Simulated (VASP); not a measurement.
# Os (Im-3m) in VASP: further runs, part 2 of 2

VASP 6.6.1. The steps go on from the part before.

## Step 3: Single point, r2SCAN (15.65 Å³/atom)

This run uses another cell than the first one, of 15.65 Å³/atom.

POSCAR reads:

```
Os
1.0
   -1.5755984950      1.5755984950      1.5755984950
    1.5755984950     -1.5755984950      1.5755984950
    1.5755984950      1.5755984950     -1.5755984950
Os
1
Direct
    0.0000000000      0.0000000000      0.0000000000
```

INCAR.step1 reads:

```
ALGO     = Normal         # electronic algorithm
EDIFF    = 1E-4           # SCF threshold, eV
ENCUT    = 520            # plane-wave cutoff, eV
GGA      = PE             # functional
ISMEAR   = -1             # smearing method
LASPH    = True           # aspherical terms in the spheres
LCHARG   = False          # write CHGCAR
LREAL    = False          # projectors in reciprocal space
LWAVE    = True           # write WAVECAR
NBANDS   = 10             # bands
NELM     = 60             # most SCF steps
PREC     = Accurate       # precision mode
SIGMA    = 0.1            # smearing width, eV
```

INCAR.step2 reads:

```
ALGO     = Normal         # electronic algorithm
EDIFF    = 1E-6           # SCF threshold, eV
ENCUT    = 520            # plane-wave cutoff, eV
ISIF     = 2              # what is computed and relaxed
ISMEAR   = -1             # smearing method
ISTART   = 1            
LASPH    = True           # aspherical terms in the spheres
LCHARG   = True           # write CHGCAR
LELF     = True           # ELF
LMIXTAU  = True         
LREAL    = False          # projectors in reciprocal space
LVHAR    = True         
LWAVE    = False          # write WAVECAR
METAGGA  = R2SCAN         # meta-GGA
NBANDS   = 10             # bands
NELM     = 60             # most SCF steps
PREC     = Accurate       # precision mode
SIGMA    = 0.1            # smearing width, eV
```

KPOINTS reads:

```
k-points
0
Gamma
  16 16 16
```

Potentials or basis: VASP PAW PBE potentials, release 64 (Os).

Started as:

```
> cat potpaw_PBE.64/Os/POTCAR > POTCAR
> cp INCAR.step1 INCAR
> mpirun -np 1 vasp_std > vasp.out
> cp INCAR.step2 INCAR
> mpirun -np 1 vasp_std > vasp.out
```

OUTCAR:

```text
EDIFF = 1E-6
   ENCUT = 520
   ISIF = 2
   ISMEAR = -1
   ISTART = 1
   LASPH = True
   LREAL = False
   METAGGA = R2SCAN
   NELM = 60
   PREC = Accurate

 ion  position               nearest neighbor table
   1  0.000  0.000  0.000-

  LATTYP: Found a body centered cubic cell.
 ALAT       =     3.1511969900

  Lattice vectors:

 A1 = (  -1.5755984950,   1.5755984950,   1.5755984950)
 A2 = (   1.5755984950,  -1.5755984950,   1.5755984950)
 A3 = (   1.5755984950,   1.5755984950,  -1.5755984950)

Analysis of symmetry for initial positions (statically):
=====================================================================
 Subroutine PRICEL returns:
 Original cell was already a primitive cell.

 Routine SETGRP: Setting up the symmetry group for a
 body centered cubic supercell.

 Subroutine GETGRP returns: Found 48 space group operations
 (whereof 48 operations were pure point group operations)
 out of a pool of 48 trial point group operations.

The static configuration has the point symmetry O_h .

Analysis of symmetry for dynamics (positions and initial velocities):
[... 155 lines left out ...]

 E-fermi :   7.9436     XC(G=0): -14.6511

 val. band max:        7.9387164047   @ k =   0.3750   0.1250   0.0625
 cond. band min:       7.9453466503   @ k =  -0.3750  -0.3750   0.0625
 fundamental gap:      0.0066302456
 Fermi energy:         7.9435899469

 k-point     1 :       0.0000    0.0000    0.0000
  band No.  band energies     occupation
      1      -2.7593      2.00000
      2       4.7494      2.00000
      3       4.7494      2.00000
      4       4.7494      2.00000
      5       7.9277      1.07924
      6       7.9277      1.07924
      7      24.8917      0.00000
      8      24.8917      0.00000
      9      24.8917      0.00000
     10      36.1513      0.00000
[... 287 lines left out ...]
 k-point    24 :       0.2500    0.1875    0.0000
  band No.  band energies     occupation
      1       1.4212      2.00000
      2       3.3455      2.00000
      3       4.1174      2.00000
      4       7.3273      1.99580
      5       8.4992      0.00770
      6      10.6431      0.00000
      7      19.5198      0.00000
      8      22.6035      0.00000
      9      25.2640      0.00000
     10      29.6794      0.00000

 [... further k-points ...]
[... 5 lines left out ...]
  --------------------------------------------------------------------------------------
  -------------------------------------------------------------------------------------
  Total       -2.3188243     -2.3188243     -2.3188243      0.0000000      0.0000000      0.0000000
  in kB     -237.4552428   -237.4552428   -237.4552428      0.0000000      0.0000000      0.0000000
  external PRESSURE =    -237.4552428 kB  Pullay stress =       0.0000000 kB

 VOLUME and BASIS-vectors are now :
 -----------------------------------------------------------------------------
  energy-cutoff  :      520.00
  volume of cell :       15.65
      direct lattice vectors                 reciprocal lattice vectors
    -1.575598495  1.575598495  1.575598495     0.000000000  0.317339729  0.317339729
     1.575598495 -1.575598495  1.575598495     0.317339729  0.000000000  0.317339729
     1.575598495  1.575598495 -1.575598495     0.317339729  0.317339729  0.000000000

 POSITION                                       TOTAL-FORCE (eV/Angst)
 -----------------------------------------------------------------------------------
      0.00000      0.00000      0.00000        -0.000000      0.000000      0.000000
 -----------------------------------------------------------------------------------
    total drift:                               -0.000000     -0.000000      0.000000

  FREE ENERGIE OF THE ION-ELECTRON SYSTEM (eV)
  ---------------------------------------------------
  free  energy   TOTEN  =       -52.0062948476 eV

  energy  without entropy=      -51.9540777066  energy(sigma->0) =      -51.98018628
```

OUTCAR.step1:

```text
EDIFF = 1E-4
   ENCUT = 520
   GGA = PE
   ISMEAR = -1
   LASPH = True
[... 526 lines left out ...]

 POSITION                                       TOTAL-FORCE (eV/Angst)
 -----------------------------------------------------------------------------------
      0.00000      0.00000      0.00000         0.000000      0.000000      0.000000
 -----------------------------------------------------------------------------------
    total drift:                               -0.000000     -0.000000      0.000000

  FREE ENERGIE OF THE ION-ELECTRON SYSTEM (eV)
  ---------------------------------------------------
  free  energy   TOTEN  =       -10.3349474413 eV

  energy  without entropy=      -10.2784681702  energy(sigma->0) =      -10.30670781
```

OSZICAR.step1:

```text
N       E                     dE             d eps       ncg     rms          rms(c)
DAV:   1     0.347607418049E+02    0.34761E+02   -0.41134E+03  3028   0.734E+02
DAV:   2    -0.984675863378E+01   -0.44608E+02   -0.41936E+02  2954   0.194E+02
DAV:   3    -0.109982083202E+02   -0.11514E+01   -0.11335E+01  3408   0.287E+01
DAV:   4    -0.110015948264E+02   -0.33865E-02   -0.33859E-02  3206   0.176E+00
DAV:   5    -0.110016070568E+02   -0.12230E-04   -0.12230E-04  3292   0.941E-02    0.137E+01
DAV:   6    -0.104673878818E+02    0.53422E+00   -0.70880E-01  3360   0.650E+00    0.597E+00
DAV:   7    -0.103383788117E+02    0.12901E+00   -0.42224E-01  3520   0.474E+00    0.539E-01
DAV:   8    -0.103371333024E+02    0.12455E-02   -0.13669E-03  3068   0.298E-01    0.455E-01
DAV:   9    -0.103349457583E+02    0.21875E-02   -0.13577E-03  3110   0.378E-01    0.194E-02
DAV:  10    -0.103349474413E+02   -0.16831E-05   -0.20242E-05  1686   0.355E-02
   1 F= -.10334947E+02 E0= -.10306708E+02  d E =-.564793E-01
```

It took 74 s on 1 thread of Oxide Virtual Turin-like, shared host; peak memory 0.11 GiB.

Results:

| Property | Result |
| --- | --- |
| Free energy | -52.0063 eV |
| Pressure | -23.7 GPa |
| Band gap on the k mesh | zero (bands 4 and 5 overlap by 3.98 eV) |

Caveat: the cell stands under tension; the PAW data sets were made with another functional, which shifts forces and pressure a little; spin-orbit coupling is left out, which moves the levels of the heavy elements.

## Step 4: Single point, r2SCAN (16.23 Å³/atom)

This run uses another cell than the first one, of 16.23 Å³/atom.

POSCAR reads:

```
Os
1.0
   -1.5948150046      1.5948150046      1.5948150046
    1.5948150046     -1.5948150046      1.5948150046
    1.5948150046      1.5948150046     -1.5948150046
Os
1
Direct
    0.0000000000      0.0000000000      0.0000000000
```

INCAR.step1 reads:

```
PREC = Accurate
ENCUT = 520
ISMEAR = -1
SIGMA = 0.1
LREAL = F
LASPH = T
NELM = 80
NBANDS = 10
GGA = PE
ALGO = Normal
EDIFF = 1E-4
LWAVE = T
LCHARG = F
```

INCAR.step2 reads:

```
PREC = Accurate
ENCUT = 520
EDIFF = 1E-7
ISMEAR = -1
SIGMA = 0.1
LREAL = F
LASPH = T
NELM = 80
ALGO = Normal
ISIF = 2
LWAVE = F
LCHARG = F
METAGGA = R2SCAN
LMIXTAU = T
NBANDS = 10
ISTART = 1
```

KPOINTS reads:

```
regular mesh
0
Gamma
  16 16 16
```

Started as:

```
> cat potpaw_PBE.64/Os/POTCAR > POTCAR
> cp INCAR.step1 INCAR
> mpirun -np 1 vasp_std > vasp.out
> cp INCAR.step2 INCAR
> mpirun -np 1 vasp_std > vasp.out
```

Run time: 96 s. Hardware: 1 thread of Oxide Virtual Turin-like, shared host; peak memory 0.13 GiB.

It converged, with:

```yaml
Free_energy: -51.9044 eV
Pressure: -32.4 GPa
Band_gap_on_the_k_mesh: zero (bands 4 and 5 overlap by 3.73 eV)
```

Levels at points of the mesh, in eV from the Fermi level:
| k point | band 1 | band 2 | band 3 | band 4 | band 5 | band 6 | band 7 | band 8 |
| --- | --- | --- | --- | --- | --- | --- | --- | --- |
| (0.00, 0.00, 0.00) | -10.36 | -3.03 | -3.03 | -3.03 | 0.00 | 0.00 | 16.91 | 16.91 |
| (0.50, 0.00, 0.00) | -7.01 | -4.85 | -0.20 | -0.19 | 0.50 | 2.68 | 7.98 | 12.96 |
| (0.50, 0.50, 0.50) | -6.44 | -6.44 | 1.99 | 1.99 | 1.99 | 7.68 | 7.68 | 7.68 |

Caveat: the cell stands under tension; the PAW data sets were made with another functional, which shifts forces and pressure a little; spin-orbit coupling is left out, which moves the levels of the heavy elements.

## Step 5: Summary

| cell | gap on the mesh (eV) | pressure (GPa) |
| --- | --- | --- |
| a = 2.695 Å, angles 109.5°, 1 atom | none | -12.7 |
| a = 2.729 Å, angles 109.5°, 1 atom | none | -23.7 |
| a = 2.762 Å, angles 109.5°, 1 atom | none | -32.4 |

Alike in all rows: task single point; level r2SCAN; potentials or basis VASP PAW PBE potentials, release 64 (Os); no spin polarisation; k mesh 16 × 16 × 16; cutoff (eV) 520; smearing fermi-dirac 0.1 eV.

Caveats: the cell stands under tension; the PAW data sets were made with another functional, which shifts forces and pressure a little; spin-orbit coupling is left out, which moves the levels of the heavy elements.

Absolute energies hang on the potentials; compare differences alone.
